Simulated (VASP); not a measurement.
## SnSe4: single point with PBE

The system is SnSe4.

```
Sn Se
1.0
     4.23007    0.00000    0.00000
    -2.11504    3.66335    0.00000
     0.00000    0.00000    8.84244
Sn Se
1 4
Direct
  0.00000 0.00000 0.00000
  0.00000 0.00000 0.50000
  0.00000 0.00000 0.24859
  0.00000 0.00000 0.75141
  0.33333 0.66667 0.00000
```

The cell was generated, and may not be a known phase.

| Item | Value |
| --- | --- |
| Program | VASP 6.6.1 |
| Task | single point |
| Functional | PBE |
| Potentials or basis | VASP PAW PBE potentials, release 64 (Sn_d, Se) |
| Cutoff | 520 eV |
| k mesh | 6 × 6 × 2 |
| Occupations | gaussian, width 0.1 eV |
| Spin | no spin polarisation |

```
Pressure               : 28.8 GPa
Largest force          : 5.061 eV/Å
Band gap on the k mesh : zero (bands 19 and 20 overlap by 0.01 eV)
```

Forces on the atoms (eV/Å):
```
Sn   0.000  0.000  0.000
Se   0.000  0.000  0.000
Se   0.000  0.000  5.061
Se   0.000  0.000 -5.061
Se   0.000  0.000  0.000
```

Stress tensor (GPa, compression positive):
```
14.73  0.00  0.00
 0.00 14.73  0.00
 0.00  0.00 57.00
```

Levels at points of the mesh, in eV from the Fermi level:
| k point | band 16 | band 17 | band 18 | band 19 | band 20 | band 21 | band 22 | band 23 |
| --- | --- | --- | --- | --- | --- | --- | --- | --- |
| (0.00, 0.00, 0.00) | -1.95 | -1.47 | -1.47 | 0.02 | 0.02 | 2.52 | 2.93 | 3.04 |
| (0.50, 0.00, 0.00) | -2.32 | -1.87 | -0.86 | -0.34 | 0.51 | 2.48 | 3.00 | 5.16 |
| (0.00, 0.00, 0.50) | -1.33 | -1.33 | -1.24 | -1.01 | 0.39 | 0.39 | 2.46 | 2.46 |
| (0.50, 0.00, 0.50) | -2.72 | -2.45 | -1.16 | -0.16 | 0.01 | 0.30 | 4.92 | 4.92 |

Run time: 26 s on 1 thread of Intel(R) Xeon(R) 6975P-C (Granite Rapids), on a shared host, peak memory 0.26 GiB.

Caveat: the stress differs along the axes, from 15 to 57 GPa; semilocal functionals underestimate gaps, and a narrow one can read as zero; spin-orbit coupling is left out, which moves the levels of the heavy elements; forces of over 1 eV/Å act on the atoms, so gaps and moduli don't describe the material at rest.
